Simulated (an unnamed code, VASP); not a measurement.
**Two plane-wave programs on AlAs**

INCAR

```
PREC = Accurate
ENCUT = 500
EDIFF = 1E-6
ISMEAR = -1
SIGMA = 0.05
LREAL = False
LASPH = True
NELM = 120
ALGO = Normal
ISIF = 2
LWAVE = False
LCHARG = False
GGA = PE
NBANDS = 11
GGA_COMPAT = False
```

KPOINTS

```
Automatic mesh
0
Gamma
  5 5 5
```

The input POSCAR:

```
AlAs
1.0
    0.0000000000      2.8304000000      2.8304000000
    2.8304000000      0.0000000000      2.8304000000
    2.8304000000      2.8304000000      0.0000000000
As Al
1 1
Direct
    0.7500000000      0.7500000000      0.7500000000
    0.0000000000      0.0000000000      0.0000000000
```

The input input.yaml:

```yaml
crystal:
  lattice:
    - [0.0, 2.8304, 2.8304]
    - [2.8304, 0.0, 2.8304]
    - [2.8304, 2.8304, 0.0]
  atoms:
    - { symbol: As, position: [0.75, 0.75, 0.75] }
    - { symbol: Al, position: [0.0, 0.0, 0.0] }
hamiltonian:
  xc: pbe
  pseudopotentials: { kind: paw }
kpoints:
  mp_grid: { grid: [5, 5, 5] }
scf:
  occupations: { method: fermi_dirac, width: 0.05 }
output:
  forces: true
  stress: true
  eigenvalues: true
```

Alike in both runs: task single point; functional PBE; k mesh 5 × 5 × 5; occupations fermi-dirac, width 0.05 eV; no spin polarisation.

|  | VASP | unnamed code |
| --- | --- | --- |
| version | VASP 6.6.1 | unnamed code |
| potentials or method | VASP PAW PBE potentials, release 64 (As, Al) | unnamed-code PAW |
| plane-wave cutoff (eV) | 500 | 420 |
| valence electrons in the cell | 8 | 18 |

|  | VASP | unnamed code | unnamed code less VASP |
| --- | --- | --- | --- |
| gap on the k mesh at the Fermi level (eV) | 1.64 | 1.65 | +0.011 |
| least direct gap on the mesh (eV) | 2.06 | 2.05 | -0.007 |
| pressure (GPa) | 2.8 | 2.7 | -0.19 |

VASP's potentials hold 8 valence electrons a cell and the unnamed code's 18, so a difference there can come from the potentials and not from the codes.

Noted on the unnamed code's run: odd divisions of the mesh miss points on the zone boundary, where band edges often lie, so the gap on the mesh can be too wide.

Cost of the runs:

|  | VASP | unnamed code |
| --- | --- | --- |
| wall time | not given | 0.43 s |
| run on | 1 core | 2 threads |
| processor | Intel Xeon Platinum 8488C (Sapphire Rapids) | Arm Neoverse V2 |
| launch command | `mpirun -np 1 vasp_std > vasp.out` | `dft run input.yaml --threads 2 --pin off --max-ram 5120MiB --backend cpu --events-out ev --progress --plain --runs-dir out` |

Each time is that of a single run on a host shared with other jobs, which can slow it. A time includes anything else that the run computed. The unnamed code was a development build.
